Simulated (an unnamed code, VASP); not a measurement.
## Two plane-wave programs on Ga3Sb2As

```
Ga Sb As
1.0
     4.27536    0.00000    0.00000
    -2.13768    3.70257    0.00000
     0.00000    0.00000   21.13521
Ga Sb As
6 4 2
Direct
  0.33333 0.66667 0.33941
  0.33333 0.66667 0.66693
  0.33333 0.66667 0.99391
  0.66667 0.33333 0.16693
  0.66667 0.33333 0.49391
  0.66667 0.33333 0.83941
  0.33333 0.66667 0.12184
  0.33333 0.66667 0.79401
  0.66667 0.33333 0.29401
  0.66667 0.33333 0.62184
  0.33333 0.66667 0.45789
  0.66667 0.33333 0.95790
```

Alike in both runs: functional PBE; k mesh 12 × 12 × 2; occupations gaussian, width 0.01 eV; no spin polarisation.

The unnamed code relaxed the structure, and its values are those at the end. VASP's run is a single point on that final structure, the one shown.

|  | VASP | unnamed code |
| --- | --- | --- |
| version | VASP 6.6.1 | unnamed code |
| potentials or method | VASP PAW PBE potentials, release 64 (Ga_d, Sb, As) | scalar-relativistic, plane waves, PAW |
| plane-wave cutoff (eV) | 520 | 420 |
| valence electrons in the cell | 108 | 168 |

The unnamed code gave:

```
gap on the k mesh at the Fermi level (eV) : none
pressure (GPa)                            : 0.0
```

Question: Which values does VASP return?

Answer: gap on the k mesh at the Fermi level (eV): none; pressure (GPa): 0.1.

A gap of «none» marks a metal or a gap that the smearing closes. VASP's potentials hold 108 valence electrons a cell and the unnamed code's 168, so a difference there can come from the potentials and not from the codes.

Spin-orbit coupling is off throughout.

Time and hardware:

|  | unnamed code | VASP |
| --- | --- | --- |
| wall time | 96 s | not given |
| run on | 4 threads | 1 core |
| processor | AMD EPYC 7R43 (Zen 3) | Intel Xeon 8259CL |
| launch command | `dft run input.yaml --threads 4 --pin off --max-ram 8192MiB --backend cpu --events-out ev --progress --plain --runs-dir out` | `mpirun -np 1 vasp_std > vasp.out` |

Each time is that of a single run on a shared host, so it is rough. The unnamed code's time covers its whole relaxation, of 2 steps. The unnamed code was a development build. These times show the scale of the cost.
